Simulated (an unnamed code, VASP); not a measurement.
## Two plane-wave programs on InSe

```xyz
8
Lattice="4.0181 0.0000 0.0000 -2.0091 3.4798 0.0000 0.0000 0.0000 16.9256" Properties=species:S:1:pos:R:3 pbc="T T T"
In    0.0000    2.3199    2.8385
In    2.0091    1.1599   11.3013
In    0.0000    2.3199    5.6243
In    2.0091    1.1599   14.0871
Se    0.0000    2.3199   10.0333
Se    2.0091    1.1599    1.5705
Se    0.0000    2.3199   15.3552
Se    2.0091    1.1599    6.8923
```

Alike in both runs: task single point; functional r2SCAN; k mesh 12 × 12 × 2; no spin polarisation.

```csv
,VASP,unnamed code
version,VASP 6.6.1,unnamed code
potentials or method,"VASP PAW PBE potentials, release 64 (In_d, Se)","plane waves, PAW"
plane-wave cutoff (eV),520,500
occupations,"gaussian, width 0.01 eV",fixed
valence electrons in the cell,76,116
```

```csv
,VASP,unnamed code,unnamed code less VASP
gap on the k mesh at the Fermi level (eV),0.87,0.88,+0.008
pressure (GPa),0.8,0.8,-0.03
rms of the force components (eV/Å),0.006,0.013,+0.0068
```

VASP's potentials were made for PBE, not for r2SCAN. Atom by atom the forces differ by 0.007 eV/Å (rms over components). VASP's potentials hold 76 valence electrons a cell and the unnamed code's 116, so a difference there can come from the potentials and not from the codes.

How long it took:

|  | VASP | unnamed code |
| --- | --- | --- |
| wall time | not given | 40 s |
| run on | 4 cores (one MPI rank each) | 2 threads |
| processor | AMD EPYC 7R13 (Zen 3) | AMD EPYC 7R13 (Zen 3) |
| launch command | `mpirun -np 4 vasp_std > vasp.out` | `dft run input.yaml --threads 2 --pin off --max-ram 29491MiB --backend cpu --events-out ev --progress --plain --runs-dir out` |

Each run was timed once on a host shared with other jobs, which can slow it. A run may also have computed things that aren't shown. The unnamed code was a development build.
